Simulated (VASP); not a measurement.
# SnO in VASP: notebook

The runs below take SnO through single point, relaxation of cell and atoms, with PBE.

All numbers are computed with VASP 6.6.1; they aren't measurements. Logs are shortened: lines on timing, memory, paths and dates and some standing lists are left out, and cuts for length are marked.

## 1. The cell of the first run

The typed cell holds 8 atoms: a = 3.870 Å, b = 3.861 Å, c = 10.258 Å, α = 90.11°, β = 89.98°, γ = 90.00°.

## 2. Single point, PBE

File INCAR:

```
SYSTEM = SnO
ALGO = Normal
EDIFF = 1E-6
ENCUT = 1340
GGA = PE
GGA_COMPAT = .False.
ISIF = 2
ISMEAR = 0
LASPH = .True.
LCHARG = .False.
LREAL = .False.
LWAVE = .False.
NBANDS = 50
NELM = 120
PREC = Accurate
SIGMA = 0.1
```

File KPOINTS:

```
k-points
0
Gamma
  4 4 2
  0 0 0
```

File POSCAR:

```
SnO
1.0
    3.8700317243     -0.0000610248      0.0007061719
   -0.0000936198      3.8612627456     -0.0040918788
    0.0014632719     -0.0096312848     10.2575831684
Sn O
4 4
Direct
   -0.0007359531      0.5027228751      0.1135522283
    0.0004630936      0.4984020913      0.6129481246
    0.5006786618     -0.0027233082      0.3864848885
    0.4995142613      0.0015807492      0.8870729308
    0.0005766852     -0.0022598450      0.4994759647
   -0.0006054905      0.0020519060      0.0000833200
    0.5006302092      0.4979541661      0.4998717313
    0.4994785324      0.5022713656      0.0005108117
```

Potentials or basis: VASP PAW PBE potentials, release 64 (Sn_d, O_h).

Command:

```
$ cat potpaw_PBE.64/Sn_d/POTCAR potpaw_PBE.64/O_h/POTCAR > POTCAR
$ mpirun -np 1 vasp_std > vasp.out
```

OUTCAR:

```text
SYSTEM = SnO
   EDIFF = 1E-6
   ENCUT = 1340
   GGA = PE
   ISIF = 2
   ISMEAR = 0
   LASPH = .True.
   LREAL = .False.
   NELM = 120
   PREC = Accurate

 ion  position               nearest neighbor table
   1  0.999  0.503  0.114-   6 2.25   6 2.25   8 2.26   8 2.26   4 3.59   4 3.59   4 3.59   4 3.59

   2  0.000  0.498  0.613-   5 2.25   5 2.25   7 2.26   7 2.26   3 3.59   3 3.59   3 3.59   3 3.59

   3  0.501  0.997  0.386-   7 2.25   7 2.25   5 2.26   5 2.26   2 3.59   2 3.59   2 3.59   2 3.59

   4  0.500  0.002  0.887-   8 2.25   8 2.25   6 2.26   6 2.26   1 3.59   1 3.59   1 3.59   1 3.59

   5  0.001  0.998  0.499-   2 2.25   2 2.25   3 2.26   3 2.26
   6  0.999  0.002  0.000-   1 2.25   1 2.25   4 2.26   4 2.26
   7  0.501  0.498  0.500-   3 2.25   3 2.25   2 2.26   2 2.26
   8  0.499  0.502  0.001-   4 2.25   4 2.25   1 2.26   1 2.26

  LATTYP: Found a triclinic cell.
 ALAT       =    10.2575877944
 B/A-ratio  =     0.3764301113
 C/A-ratio  =     0.3772847834
 COS(alpha) =     0.0000402078
 COS(beta)  =     0.0003251392
 COS(gamma) =     0.0019986699

  Lattice vectors:

 A1 = (   0.0014632719,  -0.0096312848,  10.2575831684)
 A2 = (   0.0000936198,  -3.8612627456,   0.0040918788)
 A3 = (   3.8700317243,  -0.0000610248,   0.0007061719)

Analysis of symmetry for initial positions (statically):
=====================================================================
 Subroutine PRICEL returns:
 Original cell was already a primitive cell.

 Routine SETGRP: Setting up the symmetry group for a
 triclinic supercell.

 Subroutine GETGRP returns: Found  1 space group operations
 (whereof  1 operations were pure point group operations)
 out of a pool of  2 trial point group operations.

The static configuration has the point symmetry C_1 .

Analysis of symmetry for dynamics (positions and initial velocities):
=====================================================================
 Subroutine PRICEL returns:
 Original cell was already a primitive cell.

 Routine SETGRP: Setting up the symmetry group for a
 triclinic supercell.

 Subroutine GETGRP returns: Found  1 space group operations
 (whereof  1 operations were pure point group operations)
 out of a pool of  2 trial point group operations.

The dynamic configuration has the point symmetry C_1 .

 Subroutine INISYM returns: Found  1 space group operations
 (whereof  1 operations are pure point group operations),
 and found     1 'primitive' translations

----------------------------------------------------------------------------------------

                                     Primitive cell

  volume of cell :     153.2811

  direct lattice vectors                    reciprocal lattice vectors
     3.870031724 -0.000061025  0.000706172     0.258395821  0.000006226 -0.000036855
    -0.000093620  3.861262746 -0.004091879     0.000004039  0.258982893  0.000243170
     0.001463272 -0.009631285 10.257583168    -0.000017787  0.000103311  0.097488951

  length of vectors
     3.870031789  3.861264915 10.257587794     0.258395824  0.258983007  0.097489007

  position of ions in fractional coordinates (direct lattice)
     0.999264047  0.502722875  0.113552228
     0.000463094  0.498402091  0.612948125
     0.500678662  0.997276692  0.386484889
     0.499514261  0.001580749  0.887072931
     0.000576685  0.997740155  0.499475965
     0.999394510  0.002051906  0.000083320
     0.500630209  0.497954166  0.499871731
     0.499478532  0.502271366  0.000510812

  ion indices of the primitive-cell ions
   primitive index   ion index
                 1           1
                 2           2
                 3           3
                 4           4
                 5           5
                 6           6
                 7           7
                 8           8

----------------------------------------------------------------------------------------

 KPOINTS: k-points

Automatic generation of k-mesh.
 Grid dimensions read from file:
 generate k-points for:    4    4    2

 Generating k-lattice:

  Cartesian coordinates                     Fractional coordinates (reciprocal lattice)
     0.064598955  0.000001556 -0.000009214     0.250000000 -0.000000000  0.000000000
     0.000001010  0.064745723  0.000060792    -0.000000000  0.250000000 -0.000000000
    -0.000008894  0.000051656  0.048744475     0.000000000  0.000000000  0.500000000

  Length of vectors
     0.064598956  0.064745752  0.048744504

  Shift w.r.t. Gamma in fractional coordinates (k-lattice)
     0.000000000  0.000000000  0.000000000

 Subroutine IBZKPT returns following result:
 ===========================================

 Found     20 irreducible k-points:

 Following reciprocal coordinates:
            Coordinates               Weight
  0.000000  0.000000  0.000000      1.000000
  0.250000 -0.000000  0.000000      2.000000
  0.500000 -0.000000  0.000000      1.000000
  0.000000  0.250000 -0.000000      2.000000
  0.250000  0.250000 -0.000000      2.000000
  0.500000  0.250000 -0.000000      2.000000
[... 12 lines left out ...]
  0.250000  0.500000  0.500000      2.000000
  0.500000  0.500000  0.500000      1.000000
   k-points           NKPTS =     20   k-points in BZ     NKDIM =     20   number of bands    NBANDS=     50
   number of dos      NEDOS =    301   number of ions     NIONS =      8
   total plane-waves  NPLWV = 290304
   dimension x,y,z NGX =    48 NGY =   48 NGZ =  126
   dimension x,y,z NGXF=    96 NGYF=   96 NGZF=  252
   ions per type =               4   4
   NGX,Y,Z   is equivalent  to a cutoff of  20.62, 20.67, 20.42 a.u.
   NGXF,Y,Z  is equivalent  to a cutoff of  41.24, 41.33, 40.84 a.u.
 SYSTEM =  SnO
   PREC   = accura    normal or accurate (medium, high low for compatibility)
   ISTART =      0    job   : 0-new  1-cont  2-samecut
   ICHARG =      2    charge: 1-file 2-atom 10-const
   ISPIN  =      1    spin polarized calculation?
   LNONCOLLINEAR =      F non collinear calculations
   LSORBIT =      F    spin-orbit coupling
   LASPH  =      T    aspherical Exc in radial PAW
   ENCUT  = 1340.0 eV  98.49 Ry    9.92 a.u.  11.55 11.52 30.62*2*pi/ulx,y,z
   NELM   =    120;   NELMIN=  2; NELMDL= -5     # of ELM steps
   EDIFF  = 0.1E-05   stopping-criterion for ELM
   LREAL  =      F    real-space projection
   EDIFFG = 0.1E-04   stopping-criterion for IOM
   NSW    =      0    number of steps for IOM
   IBRION =     -1    ionic relax: 0-MD 1-quasi-New 2-CG
   NFREE  =      0    steps in history (QN), initial steepest desc. (CG)
   ISIF   =      2    stress and relaxation
   ISYM   =      2    0-nonsym 1-usesym 2-fastsym
   POTIM  = 0.5000    time-step for ionic-motion
   TEBEG  =    0.0;   TEEND  =   0.0 temperature during run
   PSTRESS=    0.0 pullay stress
   NELECT =      80.0000    total number of electrons
   NUPDOWN=      -1.0000    fix difference up-down
   EMIN   =  10.00;   EMAX   =-10.00  energy-range for DOS
   EFERMI =   0.00;   METHOD = LEGACY
   ISMEAR =     0;   SIGMA  =   0.10  broadening in eV -4-tet -1-fermi 0-gaus
   EFERMI_NEDOS =   21; number of points for ismear=-14 and -15
   IALGO  =     38    algorithm
   IMIX   =      4    mixing-type and parameters
     AMIX     =   0.40;   BMIX     =  1.00
     AMIX_MAG =   1.60;   BMIX_MAG =  1.00
  volume/ion in A,a.u.               =      19.16       129.30
  Fermi-wavevector in a.u.,A,eV,Ry     =   1.318081  2.490811 23.637901  1.737337
  Thomas-Fermi vector in A             =   2.448076
   LORBIT       =      0    0 simple, 1 ext, 2 COOP (PROOUT), +10 PAW based schemes
   GGA     = PE    functional components
   LHFCALC =     F    Hartree Fock is set to
   AEXX    =    0.0000 exact exchange contribution
   IVDW    =     0    specifies the selected vdW correction
   LEPSILON=     F    determine dielectric tensor
   LRPA    =     F    only Hartree local field effects (RPA)
 non-spin polarized calculation
 Gauss-broadening in eV      SIGMA  =   0.10
  energy-cutoff  :     1340.00
  volume of cell :      153.28
 maximum number of plane-waves:     17121
 NGX is ok and might be reduce to    48

 number of electron      80.0000006 magnetization

 Free energy of the ion-electron system (eV)
  ---------------------------------------------------
  ext. energy  EPLUGINS =         0.00000000
  ---------------------------------------------------
  free energy    TOTEN  =       -45.46774105 eV

  energy without entropy =      -45.46773969  energy(sigma->0) =      -45.46774037

 E-fermi :   6.5009     XC(G=0):  -9.7578

 val. band max:        6.2202051309   @ k =   0.0000   0.0000   0.0000
 cond. band min:       6.7930049888   @ k =   0.5000   0.5000  -0.0000
 fundamental gap:      0.5727998579
 Fermi energy:         6.5008992203

 k-point     1 :       0.0000    0.0000    0.0000
  band No.  band energies     occupation
      1     -15.5070      2.00000
      2     -15.4991      2.00000
      3     -15.1543      2.00000
      4     -15.1463      2.00000
      5     -15.1379      2.00000
      6     -15.1377      2.00000
[... 42 lines left out ...]
     49      11.6747      0.00000
     50      11.6971      0.00000

 k-point     2 :       0.2500   -0.0000    0.0000
  band No.  band energies     occupation
      1     -15.4768      2.00000
      2     -15.4738      2.00000
      3     -15.2233      2.00000
      4     -15.2088      2.00000
      5     -15.1325      2.00000
      6     -15.1318      2.00000
[... 42 lines left out ...]
     49      11.9155      0.00000
     50      12.0235      0.00000

 k-point     3 :       0.5000   -0.0000    0.0000
  band No.  band energies     occupation
      1     -15.3929      2.00000
      2     -15.3927      2.00000
      3     -15.3854      2.00000
      4     -15.3852      2.00000
      5     -15.1396      2.00000
      6     -15.1394      2.00000
[... 890 lines left out ...]
     49      12.7204      0.00000
     50      12.7524      0.00000

 k-point    20 :       0.5000    0.5000    0.5000
  band No.  band energies     occupation
      1     -15.4353      2.00000
      2     -15.4353      2.00000
      3     -15.4350      2.00000
      4     -15.4350      2.00000
      5     -15.1244      2.00000
      6     -15.1236      2.00000
[... 42 lines left out ...]
     49      11.5815      0.00000
     50      11.5910      0.00000

------------------------ aborting loop because EDIFF is reached ----------------------------------------

  FORCE on cell =-STRESS in cart. coord.  units (eV):
  Direction    XX          YY          ZZ          XY          YZ          ZX
  --------------------------------------------------------------------------------------
  -------------------------------------------------------------------------------------
  Total        0.1517104      0.1690026      0.0314305      0.0048634      0.0274004     -0.0018029
  in kB        1.5857604      1.7665074      0.3285292      0.0508351      0.2864045     -0.0188446
  external PRESSURE =       1.2269323 kB  Pullay stress =       0.0000000 kB

 VOLUME and BASIS-vectors are now :
 -----------------------------------------------------------------------------
  energy-cutoff  :     1340.00
  volume of cell :      153.28
      direct lattice vectors                 reciprocal lattice vectors
     3.870031724 -0.000061025  0.000706172     0.258395821  0.000006226 -0.000036855
    -0.000093620  3.861262746 -0.004091879     0.000004039  0.258982893  0.000243170
     0.001463272 -0.009631285 10.257583168    -0.000017787  0.000103311  0.097488951

 POSITION                                       TOTAL-FORCE (eV/Angst)
 -----------------------------------------------------------------------------------
      3.86730      1.93999      1.16342         0.002150     -0.003437      0.058632
      0.00264      1.91856      6.28533         0.000148      0.002078      0.058857
      1.93811      3.84699      3.96067        -0.000800      0.003479     -0.064363
      1.93443     -0.00247      9.09957         0.000394     -0.001702     -0.061855
      0.00287      3.84773      5.11933        -0.000422      0.004795      0.003923
      3.86769      0.00786      0.00155         0.001787     -0.001133     -0.000320
      1.93814      1.91789      5.12579        -0.002033      0.001054      0.005693
      1.93295      1.93937      0.00354        -0.001224     -0.005134     -0.000568
 -----------------------------------------------------------------------------------
    total drift:                               -0.000003      0.000014      0.000113

  FREE ENERGIE OF THE ION-ELECTRON SYSTEM (eV)
  ---------------------------------------------------
  free  energy   TOTEN  =       -45.4677410532 eV

  energy  without entropy=      -45.4677396935  energy(sigma->0) =      -45.46774037
```

It took 11 min on 1 thread of Intel Xeon Platinum 8488C (Sapphire Rapids), shared host; peak memory 0.9 GiB.

What came out:

```yaml
Free_energy: -45.4677 eV
Pressure: 0.1 GPa
Largest_force: 0.064 eV/Å
Band_gap_on_the_k_mesh: 0.57 eV
```

Forces on the atoms (eV/Å):
```
Sn   0.002 -0.003  0.059
Sn   0.000  0.002  0.059
Sn  -0.001  0.003 -0.064
Sn   0.000 -0.002 -0.062
O    0.000  0.005  0.004
O    0.002 -0.001  0.000
O   -0.002  0.001  0.006
O   -0.001 -0.005 -0.001
```

Caveat: semilocal functionals underestimate gaps, and a narrow one can read as zero; spin-orbit coupling is left out, which moves the levels of the heavy elements. A k mesh can miss the band edges.

## 3. Relaxation of cell and atoms, PBE

File INCAR:

```
SYSTEM = SnO
ALGO = Normal ; EDIFF = 1E-7
EDIFFG = -0.04 ; ENCUT = 1340
GGA = PE ; GGA_COMPAT = .FALSE.
IBRION = 2 ; ISIF = 3
ISMEAR = 0 ; LASPH = .TRUE.
LCHARG = .FALSE. ; LREAL = .FALSE.
LWAVE = .FALSE. ; NELM = 120
NELMIN = 4 ; NSW = 90
PREC = Accurate ; SIGMA = 0.1
```

File KPOINTS:

```
k-points
0
G
  4 4 4
  0 0 0
```

File POSCAR:

```
SnO
1.0
    3.8020000500      0.0000000000      0.0000000000
    0.0000000000      3.8020000500      0.0000000000
    0.0000000000      0.0000000000      4.8359999700
Sn O
2 2
Direct
    0.0000000000      0.5000000000      0.2385000000
    0.5000000000      0.0000000000      0.7615000000
    0.0000000000      0.0000000000      0.0000000000
    0.5000000000      0.5000000000      0.0000000000
```

Potentials or basis: VASP PAW PBE potentials, release 64 (Sn_d, O_h).

Command:

```
$ cat potpaw_PBE.64/Sn_d/POTCAR potpaw_PBE.64/O_h/POTCAR > POTCAR
$ mpirun -np 1 vasp_std > vasp.out
```

Wall time 6.9 min (1 thread of AMD EPYC 9R45 (Zen 5), shared host); peak memory 0.44 GiB.

The run converged. Its results:

```yaml
Free_energy: -22.7272 eV
Relaxed_volume: 18.73 Å³/atom
Relaxed_cell: a = 3.877 Å, b = 3.877 Å, c = 4.984 Å, α = 90.00°, β = 90.00°, γ = 90.00°
Space_group_after_relaxing_to_0.1_Å: P4/nmm (No. 129)
Energy_gained_by_relaxing: 12.4 meV/atom
Ionic_steps: 9
Pressure_after_relaxing: -0.1 GPa
Largest_force_after_relaxing: 0.005 eV/Å
Band_gap_on_the_k_mesh: 0.43 eV (least direct gap 1.96 eV)
```

Forces on the atoms (eV/Å):
```
Sn   0.000  0.000 -0.005
Sn   0.000  0.000  0.005
O    0.000  0.000  0.000
O    0.000  0.000  0.000
```

Stress tensor (GPa, compression positive):
```
-0.23  0.00  0.00
 0.00 -0.23  0.00
 0.00  0.00  0.28
```

Step by step:
```tsv
step	energy change (eV)	largest force (eV/Å)	pressure (GPa)	volume (Å³)
1	0.0000	0.4810	4.29	69.91
2	-0.0054	0.8028	-2.95	74.75
3	-0.0376	0.2188	0.26	72.35
4	-0.0376	0.2057	0.35	72.30
5	-0.0417	0.1447	0.27	72.78
6	-0.0445	0.0378	0.15	73.49
7	-0.0445	0.0218	0.09	73.59
8	-0.0462	0.0179	0.05	73.92
9	-0.0496	0.0051	-0.06	74.91
```

Final structure:
```cif
data_structure
_symmetry_space_group_name_H-M 'P 1'
_symmetry_Int_Tables_number 1
_cell_length_a 3.8771
_cell_length_b 3.8771
_cell_length_c 4.9836
_cell_angle_alpha 90.000
_cell_angle_beta 90.000
_cell_angle_gamma 90.000
_cell_volume 74.91
loop_
_atom_site_label
_atom_site_type_symbol
_atom_site_fract_x
_atom_site_fract_y
_atom_site_fract_z
_atom_site_occupancy
Sn1 Sn 0.00000 0.50000 0.23234 1
Sn2 Sn 0.50000 0.00000 0.76766 1
O1 O 0.00000 0.00000 0.00000 1
O2 O 0.50000 0.50000 0.00000 1
```

Levels at points of the mesh, in eV from the valence-band top:
```tsv
k point	band 18	band 19	band 20	band 21	band 22	band 23
(0.00, 0.00, 0.00)	-2.87	-2.87	0.00	1.96	4.24	4.83
(0.50, 0.00, 0.00)	-4.45	-2.35	-2.35	3.12	3.12	5.89
(0.50, 0.50, 0.00)	-2.23	-1.73	-1.73	0.43	0.43	4.60
(0.00, 0.00, 0.50)	-2.88	-2.88	-1.89	1.71	3.21	3.21
(0.50, 0.00, 0.50)	-4.42	-1.52	-1.52	2.55	2.55	5.49
(0.50, 0.50, 0.50)	-2.40	-2.23	-2.23	2.59	2.59	3.88
```

Caveat: semilocal functionals underestimate gaps, and a narrow one can read as zero; spin-orbit coupling is left out, which moves the levels of the heavy elements. A k mesh can miss the band edges.
